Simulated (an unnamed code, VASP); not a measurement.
AlN: VASP beside the unnamed code

INCAR

```
PREC = Accurate
ENCUT = 520
EDIFF = 1E-6
ISMEAR = 0
SIGMA = 0.05
LREAL = F
LASPH = T
NELM = 100
ALGO = Normal
ISIF = 2
LWAVE = F
LCHARG = F
GGA = CA
NBANDS = 26
```

KPOINTS

```
regular mesh
0
Gamma
  8 6 4
```

File POSCAR:

```
AlN
1.0
   -1.6378403119      2.8368226349      0.0000000000
    0.0000000000      0.0000000000      4.1006264518
    4.9135209358      2.8368226349      0.0000000000
Al N
4 4
Direct
    0.3928663107      0.7500000000      0.0552459803
    1.0000000000      0.7500000000      0.6666666667
    0.0000000000      0.2500000000      0.3333333333
    0.5000000000      0.2500000000      0.8333333333
    0.5000000000      0.2500000000      0.1666666667
    1.0000000000      0.2500000000      0.6666666667
    0.0000000000      0.7500000000      0.3333333333
    0.5000000000      0.7500000000      0.8333333333
```

Input for the unnamed code:

```yaml
crystal:
  lattice:
    - [-1.6378403119, 2.8368226349, 0.0]
    - [0.0, 0.0, 4.1006264518]
    - [4.9135209358, 2.8368226349, 0.0]
  atoms:
    - { symbol: Al, position: [0.3928663107, 0.75, 0.0552459803] }
    - { symbol: Al, position: [1.0, 0.75, 0.6666666667] }
    - { symbol: Al, position: [0.0, 0.25, 0.3333333333] }
    - { symbol: Al, position: [0.5, 0.25, 0.8333333333] }
    - { symbol: "N", position: [0.5, 0.25, 0.1666666667] }
    - { symbol: "N", position: [1.0, 0.25, 0.6666666667] }
    - { symbol: "N", position: [0.0, 0.75, 0.3333333333] }
    - { symbol: "N", position: [0.5, 0.75, 0.8333333333] }
basis:
  ecutwfc: 420
kpoints:
  mp_grid: { grid: [8, 6, 4] }
hamiltonian:
  xc: lda
  pseudopotentials: { kind: paw, paw: { folder: soft_1 } }
scf:
  occupations: { method: gaussian, width: 0.05 }
output:
  forces: true
  stress: true
  eigenvalues: true
```

Alike in both runs: task single point; functional LDA; k mesh 8 × 6 × 4; occupations gaussian, width 0.05 eV; no spin polarisation.

|  | VASP | unnamed code |
| --- | --- | --- |
| version | VASP 6.6.1 | unnamed code |
| potentials or method | VASP PAW LDA potentials, release 64 (Al, N), cutoff 520 eV | scalar-relativistic, plane waves, PAW |
| valence electrons in the cell | 32 | 32 |

|  | VASP | unnamed code | unnamed code less VASP |
| --- | --- | --- | --- |
| gap on the k mesh at the Fermi level (eV) | 1.00 | 0.99 | -0.009 |
| least direct gap on the mesh (eV) | 1.07 | 1.06 | -0.010 |
| rms of the force components (eV/Å) | 11.252 | 11.421 | +0.1686 |

LDA's correlation is that of Perdew and Zunger in VASP and of Perdew and Wang (1992) in the unnamed code. Atom by atom the forces differ by 0.171 eV/Å (rms over components).

Run times:

- unnamed code: 13 s of wall time on 2 threads of an Arm Neoverse N1, started by `dft run input.yaml --threads 2 --pin off --max-ram 4096MiB --backend cpu --events-out ev --progress --plain --runs-dir out`.

Each run was timed once on a shared host, so it is rough. A time includes anything else that the run computed. The unnamed code was a development build. These times show the scale of the cost.
